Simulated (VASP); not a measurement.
# H2 in VASP: single point with PBEsol

Aim: the single point of H2 with PBEsol.

Everything below comes from runs of VASP 6.6.1. Logs are shortened: lines on timing, memory, paths and dates and some standing lists are left out, and cuts for length are marked.

### Step 1. The cell of the first run

The cell holds a molecule in a box, 2 atoms: a = 9.000 Å, b = 9.500 Å, c = 10.000 Å, α = 90.00°, β = 90.00°, γ = 90.00°.

### Step 2. Single point, PBEsol

File INCAR:

```
SYSTEM = H
PREC = Accurate
ENCUT = 400
EDIFF = 1E-6
ISMEAR = 1
SIGMA = 0.02
LREAL = .False.
LASPH = .True.
NELM = 120
ALGO = Normal
ISIF = 2
LWAVE = .False.
LCHARG = .True.
GGA = PS
LELF = .True.
LVHAR = .True.
NBANDS = 8
GGA_COMPAT = .False.
NELMDL = -8
```

File KPOINTS:

```
regular mesh
0
Gamma
  1 1 1
  0 0 0
```

File POSCAR:

```
H
1.0
    9.0000000000      0.0000000000      0.0000000000
    0.0000000000      9.5000000000      0.0000000000
    0.0000000000      0.0000000000     10.0000000000
H
2
Direct
    0.5000000000      0.5000000000      0.4620889058
    0.5000000000      0.5000000000      0.5379110942
```

Potentials or basis: VASP PAW PBE potentials, release 64 (H).

Command:

```
cat potpaw_PBE.64/H/POTCAR > POTCAR
mpirun -np 1 vasp_gam > vasp.out
```

OUTCAR:

```text
SYSTEM = H
   PREC = Accurate
   ENCUT = 400
   EDIFF = 1E-6
   ISMEAR = 1
   LREAL = .False.
   LASPH = .True.
   NELM = 120
   ISIF = 2
   GGA = PS
   NELMDL = -8

 ion  position               nearest neighbor table
   1  0.500  0.500  0.462-   2 0.76
   2  0.500  0.500  0.538-   1 0.76

  LATTYP: Found a simple orthorhombic cell.
 ALAT       =     9.0000000000
 B/A-ratio  =     1.0555555556
 C/A-ratio  =     1.1111111111

  Lattice vectors:

 A1 = (   9.0000000000,   0.0000000000,   0.0000000000)
 A2 = (   0.0000000000,   9.5000000000,   0.0000000000)
 A3 = (   0.0000000000,   0.0000000000,  10.0000000000)

Analysis of symmetry for initial positions (statically):
=====================================================================
 Subroutine PRICEL returns:
 Original cell was already a primitive cell.

 Routine SETGRP: Setting up the symmetry group for a
 simple orthorhombic supercell.

 Subroutine GETGRP returns: Found  8 space group operations
 (whereof  8 operations were pure point group operations)
 out of a pool of  8 trial point group operations.

The static configuration has the point symmetry D_2h.

Analysis of symmetry for dynamics (positions and initial velocities):
=====================================================================
 Subroutine PRICEL returns:
 Original cell was already a primitive cell.

 Routine SETGRP: Setting up the symmetry group for a
 simple orthorhombic supercell.

 Subroutine GETGRP returns: Found  8 space group operations
 (whereof  8 operations were pure point group operations)
 out of a pool of  8 trial point group operations.

The dynamic configuration has the point symmetry D_2h.

 Subroutine INISYM returns: Found  8 space group operations
 (whereof  8 operations are pure point group operations),
 and found     1 'primitive' translations

----------------------------------------------------------------------------------------

                                     Primitive cell

  volume of cell :     855.0000

  direct lattice vectors                    reciprocal lattice vectors
     9.000000000  0.000000000  0.000000000     0.111111111  0.000000000  0.000000000
     0.000000000  9.500000000  0.000000000     0.000000000  0.105263158  0.000000000
[... 46 lines left out ...]
   dimension x,y,z NGX =    60 NGY =   64 NGZ =   70
   dimension x,y,z NGXF=   120 NGYF=  128 NGZF=  140
   ions per type =               2
   NGX,Y,Z   is equivalent  to a cutoff of  11.08, 11.20, 11.64 a.u.
   NGXF,Y,Z  is equivalent  to a cutoff of  22.17, 22.40, 23.27 a.u.
 SYSTEM =  H
   PREC   = accura    normal or accurate (medium, high low for compatibility)
   ISTART =      0    job   : 0-new  1-cont  2-samecut
   ICHARG =      2    charge: 1-file 2-atom 10-const
   ISPIN  =      1    spin polarized calculation?
   LNONCOLLINEAR =      F non collinear calculations
   LSORBIT =      F    spin-orbit coupling
   LASPH  =      T    aspherical Exc in radial PAW
   ENCUT  =  400.0 eV  29.40 Ry    5.42 a.u.  14.68 15.49 16.31*2*pi/ulx,y,z
   NELM   =    120;   NELMIN=  2; NELMDL= -8     # of ELM steps
   EDIFF  = 0.1E-05   stopping-criterion for ELM
   LREAL  =      F    real-space projection
[... 7 lines left out ...]
   TEBEG  =    0.0;   TEEND  =   0.0 temperature during run
   PSTRESS=    0.0 pullay stress
   NELECT =       2.0000    total number of electrons
   NUPDOWN=      -1.0000    fix difference up-down
   EMIN   =  10.00;   EMAX   =-10.00  energy-range for DOS
   EFERMI =   0.00;   METHOD = LEGACY
   ISMEAR =     1;   SIGMA  =   0.02  broadening in eV -4-tet -1-fermi 0-gaus
   EFERMI_NEDOS =   21; number of points for ismear=-14 and -15
   IALGO  =     38    algorithm
   IMIX   =      4    mixing-type and parameters
     AMIX     =   0.40;   BMIX     =  1.00
     AMIX_MAG =   1.60;   BMIX_MAG =  1.00
  volume/ion in A,a.u.               =     427.50      2884.91
  Fermi-wavevector in a.u.,A,eV,Ry     =   0.217318  0.410672  0.642565  0.047227
  Thomas-Fermi vector in A             =   0.994036
   LORBIT       =      0    0 simple, 1 ext, 2 COOP (PROOUT), +10 PAW based schemes
   GGA     = PS    functional components
   LHFCALC =     F    Hartree Fock is set to
   AEXX    =    0.0000 exact exchange contribution
   IVDW    =     0    specifies the selected vdW correction
   LEPSILON=     F    determine dielectric tensor
   LRPA    =     F    only Hartree local field effects (RPA)
 non-spin polarized calculation
 Methfessel and Paxton  Order N= 1 SIGMA  =   0.02
  energy-cutoff  :      400.00
  volume of cell :      855.00
 maximum number of plane-waves:      7758
 NGX is ok and might be reduce to    60

 number of electron       1.9999998 magnetization

 Free energy of the ion-electron system (eV)
  ---------------------------------------------------
  ext. energy  EPLUGINS =         0.00000000
  ---------------------------------------------------
  free energy    TOTEN  =        -6.50238980 eV

  energy without entropy =       -6.50354939  energy(sigma->0) =       -6.50277633

 E-fermi : -10.0843     XC(G=0):  -0.4284

 val. band max:      -10.1011413367   @ k =   0.0000   0.0000   0.0000
 cond. band min:      -0.1690247067   @ k =   0.0000   0.0000   0.0000
 fundamental gap:      9.9321166300
 Fermi energy:       -10.0843036924

 k-point     1 :       0.0000    0.0000    0.0000
  band No.  band energies     occupation
      1     -10.1011      2.00000
      2      -0.1690      0.00000
      3       0.4244      0.00000
      4       1.0747      0.00000
      5       1.2075      0.00000
      6       1.3626      0.00000
      7       1.5294      0.00000
      8       1.7251      0.00000

------------------------ aborting loop because EDIFF is reached ----------------------------------------

  FORCE on cell =-STRESS in cart. coord.  units (eV):
  Direction    XX          YY          ZZ          XY          YZ          ZX
  --------------------------------------------------------------------------------------
  -------------------------------------------------------------------------------------
  Total       -0.1132076     -0.1107621     -0.1224215     -0.0000000      0.0000000      0.0000000
  in kB       -0.2121387     -0.2075561     -0.2294047     -0.0000000      0.0000000      0.0000000
  external PRESSURE =      -0.2163665 kB  Pullay stress =       0.0000000 kB

 VOLUME and BASIS-vectors are now :
 -----------------------------------------------------------------------------
  energy-cutoff  :      400.00
  volume of cell :      855.00
      direct lattice vectors                 reciprocal lattice vectors
     9.000000000  0.000000000  0.000000000     0.111111111  0.000000000  0.000000000
     0.000000000  9.500000000  0.000000000     0.000000000  0.105263158  0.000000000
     0.000000000  0.000000000 10.000000000     0.000000000  0.000000000  0.100000000

 POSITION                                       TOTAL-FORCE (eV/Angst)
 -----------------------------------------------------------------------------------
      4.50000      4.75000      4.62089         0.000000      0.000000     -0.030117
      4.50000      4.75000      5.37911         0.000000     -0.000000      0.030117
 -----------------------------------------------------------------------------------
    total drift:                                0.000000      0.000000      0.000000

  FREE ENERGIE OF THE ION-ELECTRON SYSTEM (eV)
  ---------------------------------------------------
  free  energy   TOTEN  =        -6.5023898045 eV

  energy  without entropy=       -6.5035493856  energy(sigma->0) =       -6.50277633
```

Run time: 34 s. Hardware: 1 thread of Intel Xeon (Emerald Rapids), shared host; peak memory 0.51 GiB.

What came out:

| Property | Result |
| --- | --- |
| Free energy | -6.5024 eV |
| Largest force | 0.030 eV/Å |
| Gap between the frontier levels | 9.93 eV |

Forces on the atoms (eV/Å):
```
H    0.000  0.000 -0.030
H    0.000  0.000  0.030
```

Caveat: the PAW data sets were made with another functional, which shifts forces and pressure a little.
